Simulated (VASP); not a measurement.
K, 1 atom in the cell. The structure is cubic, space group Im-3m (No. 229). The conventional cell has a = 5.049 Å, b = 5.049 Å, c = 5.049 Å, α = 90.00°, β = 90.00°, γ = 90.00°. Within 5.7 Å of K (site symmetry m-3m) lie 14 K at 4.37 to 5.05 Å. 

- Program: VASP 6.6.1
- Task: single point
- Functional: LDA
- Potentials or basis: VASP PAW LDA potentials, release 64 (K_sv)
- Cutoff: 520 eV
- k mesh: 12 × 12 × 12
- Occupations: gaussian, width 0.1 eV
- Spin: no spin polarisation
- Dipole correction: no
- Further INCAR settings: ALGO = Fast; EDIFF = 1e-06; NBANDS = 10

Potentials or basis: VASP PAW LDA potentials, release 64 (K_sv).

Launch:

```bash
$ cat potpaw_LDA.64/K_sv/POTCAR > POTCAR
$ mpirun -np 1 vasp_std > vasp.out
```

Hardware: 1 thread of Intel Xeon 8481C, on a shared host.

How long does it take, and how much memory?

It took 23 s on 1 thread of Intel Xeon 8481C, with other jobs on the host, peak memory 0.19 GiB. Counts: scf iterations 11, k points 72.
